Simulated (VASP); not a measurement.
# InP (F-43m) in VASP: further runs

Runs on InP. Level: LDA. Tasks: single point, relaxation of the atoms.

Everything below comes from runs of VASP 6.6.1. Logs are shortened: lines on timing, memory, paths and dates and some standing lists are left out, and cuts for length are marked.

**1. The cell of the first run**

The structure is cubic, space group F-43m (No. 216). Conventional cell: a = 5.769 Å, b = 5.769 Å, c = 5.769 Å, α = 90.00°, β = 90.00°, γ = 90.00°. In (site symmetry -43m) has 4 P at 2.50 Å within 3.3 Å. P (site symmetry -43m) has 4 In at 2.50 Å within 3.3 Å.

**2. Single point, LDA**

The input, INCAR:

```
ALGO = Normal ; EDIFF = 1E-6
ENCUT = 500 ; GGA_COMPAT = False
ISIF = 2 ; ISMEAR = 0
LASPH = True ; LCHARG = False
LREAL = False ; LWAVE = False
NBANDS = 16 ; NELM = 120
PREC = Accurate ; SIGMA = 0.01
```

The input, KPOINTS:

```
k-points
0
Gamma
  10 10 10
```

The input, POSCAR:

```
InP
1.0
    0.0000000000      2.8844689793      2.8844689793
    2.8844689793      0.0000000000      2.8844689793
    2.8844689793      2.8844689793      0.0000000000
In P
1 1
Direct
    0.0000000000      0.0000000000      0.0000000000
    0.2500000000      0.2500000000      0.2500000000
```

Potentials or basis: VASP PAW LDA potentials, release 64 (In_d, P).

The run is started by

```console
cat potpaw_LDA.64/In_d/POTCAR potpaw_LDA.64/P/POTCAR > POTCAR
mpirun -np 1 vasp_std > vasp.out
```

OUTCAR:

```text
EDIFF = 1E-6
   ENCUT = 500
   ISIF = 2
   ISMEAR = 0
   LASPH = True
   LREAL = False
   NELM = 120
   PREC = Accurate

 ion  position               nearest neighbor table
   1  0.000  0.000  0.000-   2 2.50   2 2.50   2 2.50   2 2.50
   2  0.250  0.250  0.250-   1 2.50   1 2.50   1 2.50   1 2.50

  LATTYP: Found a face centered cubic cell.
 ALAT       =     5.7689379586

  Lattice vectors:

 A1 = (   0.0000000000,   2.8844689793,   2.8844689793)
 A2 = (   2.8844689793,   0.0000000000,   2.8844689793)
 A3 = (   2.8844689793,   2.8844689793,   0.0000000000)

Analysis of symmetry for initial positions (statically):
=====================================================================
 Subroutine PRICEL returns:
 Original cell was already a primitive cell.

 Routine SETGRP: Setting up the symmetry group for a
 face centered cubic supercell.

 Subroutine GETGRP returns: Found 24 space group operations
 (whereof 24 operations were pure point group operations)
 out of a pool of 48 trial point group operations.

The static configuration has the point symmetry T_d .

Analysis of symmetry for dynamics (positions and initial velocities):
=====================================================================
 Subroutine PRICEL returns:
 Original cell was already a primitive cell.

 Routine SETGRP: Setting up the symmetry group for a
 face centered cubic supercell.

 Subroutine GETGRP returns: Found 24 space group operations
 (whereof 24 operations were pure point group operations)
 out of a pool of 48 trial point group operations.

The dynamic configuration has the point symmetry T_d .

 Subroutine INISYM returns: Found 24 space group operations
 (whereof 24 operations are pure point group operations),
 and found     1 'primitive' translations

----------------------------------------------------------------------------------------

                                     Primitive cell

  volume of cell :      47.9985

  direct lattice vectors                    reciprocal lattice vectors
     0.000000000  2.884468979  2.884468979    -0.173342131  0.173342131  0.173342131
     2.884468979  0.000000000  2.884468979     0.173342131 -0.173342131  0.173342131
     2.884468979  2.884468979  0.000000000     0.173342131  0.173342131 -0.173342131

  length of vectors
     4.079255151  4.079255151  4.079255151     0.300237378  0.300237378  0.300237378

  position of ions in fractional coordinates (direct lattice)
     0.000000000  0.000000000  0.000000000
     0.250000000  0.250000000  0.250000000

  ion indices of the primitive-cell ions
   primitive index   ion index
                 1           1
                 2           2

----------------------------------------------------------------------------------------

 KPOINTS: k-points

Automatic generation of k-mesh.
 Grid dimensions read from file:
 generate k-points for:   10   10   10

 Generating k-lattice:

  Cartesian coordinates                     Fractional coordinates (reciprocal lattice)
    -0.017334213  0.017334213  0.017334213     0.100000000  0.000000000  0.000000000
     0.017334213 -0.017334213  0.017334213     0.000000000  0.100000000  0.000000000
     0.017334213  0.017334213 -0.017334213     0.000000000  0.000000000  0.100000000

  Length of vectors
     0.030023738  0.030023738  0.030023738

  Shift w.r.t. Gamma in fractional coordinates (k-lattice)
     0.000000000  0.000000000  0.000000000

 Subroutine IBZKPT returns following result:
 ===========================================

 Found     47 irreducible k-points:

 Following reciprocal coordinates:
            Coordinates               Weight
  0.000000  0.000000  0.000000      1.000000
  0.100000  0.000000  0.000000      8.000000
  0.200000  0.000000  0.000000      8.000000
  0.300000  0.000000  0.000000      8.000000
  0.400000  0.000000  0.000000      8.000000
  0.500000  0.000000  0.000000      4.000000
[... 16 lines left out ...]
  0.300000  0.300000  0.000000      6.000000
  0.400000  0.300000  0.000000     24.000000
 [... further k-points ...]
   k-points           NKPTS =     47   k-points in BZ     NKDIM =     47   number of bands    NBANDS=     16
   number of dos      NEDOS =    301   number of ions     NIONS =      2
   total plane-waves  NPLWV =  27000
   dimension x,y,z NGX =    30 NGY =   30 NGZ =   30
   dimension x,y,z NGXF=    60 NGYF=   60 NGZF=   60
   ions per type =               1   1
   NGX,Y,Z   is equivalent  to a cutoff of  12.23, 12.23, 12.23 a.u.
   NGXF,Y,Z  is equivalent  to a cutoff of  24.45, 24.45, 24.45 a.u.
 SYSTEM =  unknown system
   PREC   = accura    normal or accurate (medium, high low for compatibility)
   ISTART =      0    job   : 0-new  1-cont  2-samecut
   ICHARG =      2    charge: 1-file 2-atom 10-const
   ISPIN  =      1    spin polarized calculation?
   LNONCOLLINEAR =      F non collinear calculations
   LSORBIT =      F    spin-orbit coupling
   LASPH  =      T    aspherical Exc in radial PAW
   ENCUT  =  500.0 eV  36.75 Ry    6.06 a.u.   7.44  7.44  7.44*2*pi/ulx,y,z
   NELM   =    120;   NELMIN=  2; NELMDL= -5     # of ELM steps
   EDIFF  = 0.1E-05   stopping-criterion for ELM
   LREAL  =      F    real-space projection
   EDIFFG = 0.1E-04   stopping-criterion for IOM
   NSW    =      0    number of steps for IOM
   IBRION =     -1    ionic relax: 0-MD 1-quasi-New 2-CG
   NFREE  =      0    steps in history (QN), initial steepest desc. (CG)
   ISIF   =      2    stress and relaxation
   ISYM   =      2    0-nonsym 1-usesym 2-fastsym
   POTIM  = 0.5000    time-step for ionic-motion
   TEBEG  =    0.0;   TEEND  =   0.0 temperature during run
   PSTRESS=    0.0 pullay stress
   NELECT =      18.0000    total number of electrons
   NUPDOWN=      -1.0000    fix difference up-down
   EMIN   =  10.00;   EMAX   =-10.00  energy-range for DOS
   EFERMI =   0.00;   METHOD = LEGACY
   ISMEAR =     0;   SIGMA  =   0.01  broadening in eV -4-tet -1-fermi 0-gaus
   EFERMI_NEDOS =   21; number of points for ismear=-14 and -15
   IALGO  =     38    algorithm
   IMIX   =      4    mixing-type and parameters
     AMIX     =   0.40;   BMIX     =  1.00
     AMIX_MAG =   1.60;   BMIX_MAG =  1.00
  volume/ion in A,a.u.               =      24.00       161.95
  Fermi-wavevector in a.u.,A,eV,Ry     =   1.180565  2.230944 18.962889  1.393733
  Thomas-Fermi vector in A             =   2.316855
   LORBIT       =      0    0 simple, 1 ext, 2 COOP (PROOUT), +10 PAW based schemes
   GGA     = CA    functional components
   LHFCALC =     F    Hartree Fock is set to
   AEXX    =    0.0000 exact exchange contribution
   IVDW    =     0    specifies the selected vdW correction
   LEPSILON=     F    determine dielectric tensor
   LRPA    =     F    only Hartree local field effects (RPA)
 non-spin polarized calculation
 Gauss-broadening in eV      SIGMA  =   0.01
  energy-cutoff  :      500.00
  volume of cell :       48.00
 maximum number of plane-waves:      1243
 NGX is ok and might be reduce to    30

 number of electron      18.0000005 magnetization

 Free energy of the ion-electron system (eV)
  ---------------------------------------------------
  ext. energy  EPLUGINS =         0.00000000
  ---------------------------------------------------
  free energy    TOTEN  =        -9.66325715 eV

  energy without entropy =       -9.66325715  energy(sigma->0) =       -9.66325715

 E-fermi :   5.5935     XC(G=0):  -9.8172

 val. band max:        5.5480004438   @ k =   0.0000   0.0000   0.0000
 cond. band min:       6.3157060155   @ k =   0.0000   0.0000   0.0000
 fundamental gap:      0.7677055717
 Fermi energy:         5.5934892318

 k-point     1 :       0.0000    0.0000    0.0000
  band No.  band energies     occupation
      1      -8.7484      2.00000
      2      -8.7484      2.00000
      3      -8.7484      2.00000
      4      -8.5680      2.00000
      5      -8.5680      2.00000
      6      -6.3355      2.00000
[... 8 lines left out ...]
     15      15.0751      0.00000
     16      15.0751      0.00000

 k-point     2 :       0.1000    0.0000    0.0000
  band No.  band energies     occupation
      1      -8.7639      2.00000
      2      -8.7426      2.00000
      3      -8.7426      2.00000
      4      -8.5681      2.00000
      5      -8.5681      2.00000
      6      -6.2106      2.00000
[... 8 lines left out ...]
     15      14.5229      0.00000
     16      14.6509      0.00000

 k-point     3 :       0.2000    0.0000    0.0000
  band No.  band energies     occupation
      1      -8.8021      2.00000
      2      -8.7284      2.00000
      3      -8.7284      2.00000
      4      -8.5669      2.00000
      5      -8.5669      2.00000
      6      -5.8510      2.00000
[... 8 lines left out ...]
     15      14.0716      0.00000
     16      14.8063      0.00000

 k-point     4 :       0.3000    0.0000    0.0000
  band No.  band energies     occupation
      1      -8.8461      2.00000
      2      -8.7139      2.00000
      3      -8.7139      2.00000
      4      -8.5623      2.00000
      5      -8.5623      2.00000
      6      -5.3087      2.00000
[... 8 lines left out ...]
     15      14.3778      0.00000
     16      14.3778      0.00000
[... 324 lines left out ...]
 k-point    22 :      -0.2000    0.2000    0.0000
  band No.  band energies     occupation
      1      -8.8573      2.00000
      2      -8.7040      2.00000
      3      -8.7028      2.00000
      4      -8.5743      2.00000
      5      -8.5586      2.00000
      6      -5.1269      2.00000
[... 8 lines left out ...]
     15      15.8853      0.00000
     16      16.9547      0.00000

 k-point    23 :       0.3000    0.3000    0.0000
  band No.  band energies     occupation
      1      -8.9017      2.00000
      2      -8.6683      2.00000
      3      -8.6683      2.00000
      4      -8.6080      2.00000
      5      -8.5405      2.00000
      6      -4.9730      2.00000
[... 8 lines left out ...]
     15      15.7940      0.00000
     16      18.5973      0.00000

 k-point    24 :       0.4000    0.3000    0.0000
  band No.  band energies     occupation
      1      -8.9241      2.00000
      2      -8.6576      2.00000
      3      -8.6533      2.00000
      4      -8.6124      2.00000
      5      -8.5361      2.00000
      6      -4.5069      2.00000
[... 8 lines left out ...]
     15      16.2261      0.00000
     16      18.4429      0.00000

 [... further k-points ...]
[... 5 lines left out ...]
  --------------------------------------------------------------------------------------
  -------------------------------------------------------------------------------------
  Total        0.6920368      0.6920368      0.6920368     -0.0000000      0.0000000     -0.0000000
  in kB       23.1000094     23.1000094     23.1000094     -0.0000000      0.0000000     -0.0000000
  external PRESSURE =      23.1000094 kB  Pullay stress =       0.0000000 kB

 VOLUME and BASIS-vectors are now :
 -----------------------------------------------------------------------------
  energy-cutoff  :      500.00
  volume of cell :       48.00
      direct lattice vectors                 reciprocal lattice vectors
     0.000000000  2.884468979  2.884468979    -0.173342131  0.173342131  0.173342131
     2.884468979  0.000000000  2.884468979     0.173342131 -0.173342131  0.173342131
     2.884468979  2.884468979  0.000000000     0.173342131  0.173342131 -0.173342131

 POSITION                                       TOTAL-FORCE (eV/Angst)
 -----------------------------------------------------------------------------------
      0.00000      0.00000      0.00000         0.000000      0.000000      0.000000
      1.44223      1.44223      1.44223        -0.000000     -0.000000     -0.000000
 -----------------------------------------------------------------------------------
    total drift:                               -0.000000     -0.000000     -0.000000

  FREE ENERGIE OF THE ION-ELECTRON SYSTEM (eV)
  ---------------------------------------------------
  free  energy   TOTEN  =        -9.6632571507 eV

  energy  without entropy=       -9.6632571507  energy(sigma->0) =       -9.66325715
```

Wall time 31 s (1 thread of Intel Xeon 8481C, shared host); peak memory 0.17 GiB.

What came out:

```
Free energy            : -9.6633 eV
Pressure               : 2.3 GPa
Band gap on the k mesh : 0.77 eV
```

Levels at points of the mesh, in eV from the valence-band top:
```
           k point  band 7  band 8  band 9  band 10  band 11  band 12
(0.00, 0.00, 0.00)    0.00    0.00    0.00     0.77     3.96     3.96
(0.50, 0.00, 0.00)   -6.09   -1.06   -1.06     1.44     4.71     4.71
(0.50, 0.50, 0.00)   -6.07   -2.53   -2.53     1.52     2.12     9.30
```

Caveat: semilocal functionals underestimate gaps, and a narrow one can read as zero; spin-orbit coupling is left out, which moves the levels of the heavy elements.

(Continued in part 2 of 2.)
